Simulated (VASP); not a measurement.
Write the native input for VASP 6.6.1 that does the following.

```yaml
Task: single point
Functional: PBE
Potentials_or_basis: VASP PAW PBE potentials, release 64 (Ir)
Cutoff: 500 eV
k_mesh: 20 × 20 × 20
Occupations: fermi-dirac, width 0.1 eV
Spin: no spin polarisation
Dipole_correction: no
Further_INCAR_settings: ALGO = Normal; EDIFF = 1e-06; NBANDS = 10
```

The structure of Ir lies in POSCAR:

```
Ir
1.0
    2.6064279815      0.0000000000      0.0000000000
    0.0000000000      2.6064279815      0.0000000000
    0.0000000000      0.0000000000      2.6064279815
Ir
1
Direct
    0.0000000000      0.0000000000      0.0000000000
```

This isn't the form of Ir at room conditions, which is fcc.

One way to write it, as run:

INCAR

```
PREC = Accurate
ENCUT = 500
EDIFF = 1E-6
ISMEAR = -1
SIGMA = 0.1
LREAL = False
LASPH = True
NELM = 120
ALGO = Normal
ISIF = 2
LWAVE = False
LCHARG = False
GGA = PE
NBANDS = 10
GGA_COMPAT = False
```

KPOINTS

```
regular mesh
0
Gamma
  20 20 20
```

Potentials or basis: VASP PAW PBE potentials, release 64 (Ir).

Launch:

```console
$ cat potpaw_PBE.64/Ir/POTCAR > POTCAR
$ mpirun -np 1 vasp_std > vasp.out
```

It gave:

```
Pressure               : -8.9 GPa
Band gap on the k mesh : zero (an odd number of electrons rules out a gap without spin polarisation)
```

Caveat: the cell stands under tension; spin-orbit coupling is left out, which moves the levels of the heavy elements.

It took 36 s on 1 thread of Intel Xeon 8481C, with other jobs on the host, peak memory 0.16 GiB.
